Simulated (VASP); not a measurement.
## Ta: single point with PBE

Ta, a slab with vacuum:

```
Ta
1.0
     2.87429    0.00000    0.00000
    -0.95810    2.70991    0.00000
     0.00000    0.00000   28.72435
Ta
4
Direct
  0.00000 0.00000 0.20888
  0.50000 0.50000 0.28716
  0.00000 0.00000 0.36898
  0.50000 0.50000 0.44800
```

* Program: VASP 6.6.1
* Task: single point
* Functional: PBE
* Potentials or basis: VASP PAW PBE potentials, release 64 (Ta_pv)
* Cutoff: 400 eV
* k mesh: 12 × 12 × 1
* Occupations: methfessel-paxton, width 0.1 eV
* Spin: no spin polarisation
* Dipole correction: yes
* Further INCAR settings: ALGO = Normal; EDIFF = 1e-06; NBANDS = 30; NELMDL = -8

The largest force is 0.164 eV/Å and the band gap on the k mesh is zero (bands 22 and 23 overlap by 1.99 eV).

Forces in eV/Å, atoms in the order of the input:
```
Ta   0.000  0.000  0.039
Ta   0.000  0.000  0.061
Ta   0.000  0.000  0.063
Ta   0.000  0.000 -0.164
```

Levels at points of the mesh, in eV from the Fermi level:
```tsv
k point	band 18	band 19	band 20	band 21	band 22	band 23	band 24	band 25	band 26	band 27
(0.00, 0.00, 0.00)	-1.12	-0.53	-0.24	-0.17	0.47	0.55	0.59	0.94	1.34	2.15
(0.50, 0.00, 0.00)	-1.45	-1.32	-1.31	-0.12	-0.12	1.22	1.22	3.19	3.19	3.50
(0.50, 0.50, 0.00)	-2.53	-1.24	-0.72	0.04	1.58	1.98	2.38	2.39	2.54	3.24
```

Run time: 6 min on 1 thread of Intel Xeon 8481C, with other jobs on the host, peak memory 0.35 GiB.

Caveat: spin-orbit coupling is left out, which moves the levels of the heavy elements.
